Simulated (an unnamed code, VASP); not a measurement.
MnO2 in VASP and in the unnamed code

```
Mn O
1.0
     4.39830    0.00000    0.00000
     0.00000    4.39830    0.00000
     0.00000    0.00000    2.87300
Mn O
2 4
Direct
  0.00000 0.00000 0.00000
  0.50000 0.50000 0.50000
  0.30515 0.30515 0.00000
  0.19485 0.80515 0.50000
  0.69485 0.69485 0.00000
  0.80515 0.19485 0.50000
```

Alike in both runs: task single point; functional PBE; k mesh 4 × 4 × 6; occupations gaussian, width 0.1 eV; collinear spin.

|  | VASP | unnamed code |
| --- | --- | --- |
| version | VASP 6.6.1 | unnamed code |
| potentials or method | VASP PAW PBE potentials, release 64 (Mn_pv, O) | scalar-relativistic, plane waves, PAW |
| plane-wave cutoff (eV) | 600 | 420 |
| valence electrons in the cell | 50 | 54 |

The unnamed code gave:

```
gap on the k mesh at the Fermi level (eV)                     : none
pressure (GPa)                                                : 2.8
traceless stress, the component that is largest in VASP (GPa) : -0.62
rms of the force components (eV/Å)                            : 0.065
net moment per atom (μB)                                      : 0.00
size of the moment on the site where the two differ most (μB) : 2.22
```

Q: What did VASP give for the same quantities?

A: gap on the k mesh at the Fermi level (eV): none; pressure (GPa): 3.4; traceless stress, the component that is largest in VASP (GPa): -0.45; rms of the force components (eV/Å): 0.081; net moment per atom (μB): 0.00; size of the moment on the site where the two differ most (μB): 2.51.

Site moments also hang on the region over which each program counts them. Atom by atom the forces differ by 0.015 eV/Å (rms over components). A gap of «none» marks a metal or a gap that the smearing closes. The functional is the same, so the differences come from potentials, cutoffs and numerics. VASP's potentials hold 50 valence electrons a cell and the unnamed code's 54, so a difference there can come from the potentials and not from the codes.

The k mesh is coarse, so the values compare programs but aren't converged.

Run times:

|  | VASP | unnamed code |
| --- | --- | --- |
| wall time | not given | 13 s |
| run on | 1 core | 1 thread |
| processor | virtual AMD Turin | Arm Neoverse V1 |
| launch command | `mpirun -np 1 vasp_std > vasp.out` | `dft run input.yaml --threads 1 --pin off --max-ram 3072MiB --backend cpu --events-out ev --progress --plain --runs-dir out` |

Each run was timed once on a host shared with other jobs, which can slow it. A time includes anything else that the run computed. The unnamed code was a development build. These times show the scale of the cost.
